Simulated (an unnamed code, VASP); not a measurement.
# RbZn2 in VASP and in the unnamed code

Contents of INCAR:

```
PREC = Accurate
ENCUT = 600
EDIFF = 1E-6
ISMEAR = 0
SIGMA = 0.1
LREAL = F
LASPH = T
NELM = 80
ALGO = Fast
ISIF = 3
LWAVE = F
LCHARG = F
GGA = PE
IBRION = 2
NSW = 90
EDIFFG = -0.04
```

The input KPOINTS:

```
regular mesh
0
Gamma
  6 6 6
```

Contents of POSCAR:

```
RbZn2
1.0
    5.0275113573      0.0000000000      0.0000000000
   -2.5137556786      4.3539525533      0.0000000000
    0.0000000000      0.0000000000      3.1959414621
Rb Zn
1 2
Direct
    0.0000000000      0.0000000000      0.0000000000
    0.3333333333      0.6666666667      0.5000000000
    0.6666666667      0.3333333333      0.5000000000
```

Input for the unnamed code:

```yaml
crystal:
  lattice:
    - [5.0275113573, 0.0, 0.0]
    - [-2.5137556786, 4.3539525533, 0.0]
    - [0.0, 0.0, 3.1959414621]
  atoms:
    - { symbol: Rb, position: [0.0, 0.0, 0.0] }
    - { symbol: Zn, position: [0.3333333333, 0.6666666667, 0.5] }
    - { symbol: Zn, position: [0.6666666667, 0.3333333333, 0.5] }
basis:
  ecutwfc: 420
kpoints:
  mp_grid: { grid: [6, 6, 6] }
hamiltonian:
  xc: pbe
scf:
  occupations: { method: gaussian, width: 0.1 }
  lower_state_search: "off"
output:
  forces: true
  stress: true
  eigenvalues: true
relax:
  adjacent_minimum: "off"
  f_tol: 0.04
  max_steps: 70
  cell: { stress_tol: 0.4 }
```

Alike in both runs: task relaxation of cell and atoms; functional PBE; k mesh 6 × 6 × 6; occupations gaussian, width 0.1 eV; no spin polarisation.

```csv
,VASP,unnamed code
version,VASP 6.6.1,unnamed code
potentials or method,"VASP PAW PBE potentials, release 64 (Rb_sv, Zn), cutoff 600 eV","scalar-relativistic, plane waves, PAW"
valence electrons in the cell,33,33
```

```tsv
	VASP	unnamed code	unnamed code less VASP
gap on the k mesh at the Fermi level, each at its own relaxed structure (eV)	none	none	-
relaxed volume (Å³/atom)	31.04	32.11	+1.070
relaxed length of the cell vector where the two differ most in proportion (Å)	5.197	5.526	+0.3290
```

A gap of «none» marks a metal or a gap that the smearing closes. One of these differences is far larger than is usual between the two programs; its cause wasn't traced.

Noted on VASP's run: the volume moved by over 15 %.

How long it took:

|  | VASP | unnamed code |
| --- | --- | --- |
| wall time | not given | 44 s |
| run on | 1 core | 1 thread |
| processor | virtual AMD Turin | Intel Xeon 6975P-C (Granite Rapids) |
| launch command | `mpirun -np 1 vasp_std > vasp.out` | `dft run input.yaml --threads 1 --pin off --max-ram 2560MiB --backend cpu --events-out ev --progress --plain --runs-dir out` |

Each run was timed once on a shared host, so it is rough. The unnamed code's time covers its whole relaxation, of 27 steps. The unnamed code was a development build.
